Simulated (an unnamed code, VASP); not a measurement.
## BaCuC2O6 in VASP and in the unnamed code

The input POSCAR:

```
BaCuC2O6
1.0
    4.9518503700      0.0000000000      0.0000000000
   -2.4759246900      4.2884289000      0.0000000000
   -2.4759246900      1.4294726500      5.5174098500
Ba Cu C O
1 1 2 6
Direct
    0.0000000000      0.0000000000      0.0000000000
    0.5000000000      0.5000000000      0.5000000000
    0.2420000000      0.7580000000      0.7260000000
    0.7580000000      0.2420000000      0.2740000000
    0.4410000000      0.6690000000      0.7260000000
    0.3310000000      0.0460000000      0.7260000000
    0.9540000000      0.5590000000      0.7260000000
    0.6690000000      0.4410000000      0.2740000000
    0.0460000000      0.3310000000      0.2740000000
    0.5590000000      0.9540000000      0.2740000000
```

The input INCAR.step1:

```
SYSTEM = BaCuC2O6
PREC = Accurate
ENCUT = 520
ISMEAR = -1
SIGMA = 0.1
LREAL = .False.
LASPH = .True.
NELM = 150
LMAXMIX = 4
LDAU = .True.
LDAUTYPE = 2
LDAUL = -1 2 -1 -1
LDAUU = 0 6.21 0 0
LDAUJ = 0 0 0 0
NBANDS = 44
GGA = PE
ALGO = Normal
EDIFF = 1E-4
LWAVE = .True.
LCHARG = .False.
```

The input INCAR.step2:

```
SYSTEM = BaCuC2O6
PREC = Accurate
ENCUT = 520
EDIFF = 1E-6
ISMEAR = -1
SIGMA = 0.1
LREAL = .False.
LASPH = .True.
NELM = 150
ALGO = Normal
ISIF = 2
LWAVE = .False.
LCHARG = .True.
LMAXMIX = 4
LDAU = .True.
LDAUTYPE = 2
LDAUL = -1 2 -1 -1
LDAUU = 0 6.21 0 0
LDAUJ = 0 0 0 0
LDAUPRINT = 1
METAGGA = R2SCAN
LMIXTAU = .True.
LELF = .True.
LVHAR = .True.
NBANDS = 44
ISTART = 1
```

Contents of KPOINTS:

```
regular mesh
0
Gamma
  4 4 4
  0 0 0
```

Input for the unnamed code:

```yaml
crystal:
  lattice:
    - [4.95185037, 0.0, 0.0]
    - [-2.47592469, 4.2884289, 0.0]
    - [-2.47592469, 1.42947265, 5.51740985]
  atoms:
    - { symbol: Ba, position: [0.0, 0.0, 0.0] }
    - { symbol: Cu, position: [0.5, 0.5, 0.5] }
    - { symbol: C, position: [0.242, 0.758, 0.726] }
    - { symbol: C, position: [0.758, 0.242, 0.274] }
    - { symbol: O, position: [0.441, 0.669, 0.726] }
    - { symbol: O, position: [0.331, 0.046, 0.726] }
    - { symbol: O, position: [0.954, 0.559, 0.726] }
    - { symbol: O, position: [0.669, 0.441, 0.274] }
    - { symbol: O, position: [0.046, 0.331, 0.274] }
    - { symbol: O, position: [0.559, 0.954, 0.274] }
  symmetry: { tolerance: 0.0003 }
kpoints:
  mp_grid: { grid: [4, 4, 4], shift: [0, 0, 0] }
magnetization:
  spin_polarized: false
scf:
  occupations: { method: fermi_dirac }
hamiltonian:
  pseudopotentials: { kind: paw }
  xc: r2scan
  hubbard:
    projectors: all-electron-ortho-atomic
    sites: [{ species: Cu, l: d, u_eff: 6.21 }]
basis:
  ecutwfc: 500
output:
  forces: true
  stress: true
  eigenvalues: true
```

Alike in both runs: task single point; functional r2SCAN; k mesh 4 × 4 × 4; no spin polarisation; Hubbard terms Cu d U = 6.21 eV.

```csv
,VASP,unnamed code
version,VASP 6.6.1,unnamed code
potentials or method,"VASP PAW PBE potentials, release 64 (Ba_sv, Cu, C, O)",PAW plane waves
plane-wave cutoff (eV),520,500
occupations,"fermi-dirac, width 0.1 eV",fermi-dirac
valence electrons in the cell,65,73
```

VASP gave:

| Property | Result |
| --- | --- |
| gap on the k mesh at the Fermi level (eV) | none |
| pressure (GPa) | 10.0 |
| traceless stress, the component that is largest in VASP (GPa) | -5.60 |
| rms of the force components (eV/Å) | 0.832 |

Task: Estimate the unnamed code's values.

Result: gap on the k mesh at the Fermi level (eV): none; pressure (GPa): 9.5; traceless stress, the component that is largest in VASP (GPa): -3.90; rms of the force components (eV/Å): 0.623.

VASP's potentials were made for PBE, not for r2SCAN. The programs project onto different local orbitals, so the same U acts differently, and such runs can settle in different states. Atom by atom the forces differ by 0.287 eV/Å (rms over components). A gap of «none» marks a metal or a gap that the smearing closes. VASP's potentials hold 65 valence electrons a cell and the unnamed code's 73, so a difference there can come from the potentials and not from the codes. The unnamed code's warnings: filled band counts differ across k points, structure snapped to symmetry.

The k mesh is coarse, so the values compare programs but aren't converged. Neither program's run includes spin-orbit coupling.

How long it took:

- unnamed code: 15 s of wall time on 1 thread of an Intel Xeon 6975P-C (Granite Rapids), started by `dft run input.yaml --threads 1 --pin off --max-ram 2560MiB --backend cpu --events-out ev --progress --plain --runs-dir out`.

Each time is that of a single run on a host shared with other jobs, which can slow it. A run may also have computed things that aren't shown. The unnamed code was a development build. These times show the scale of the cost.
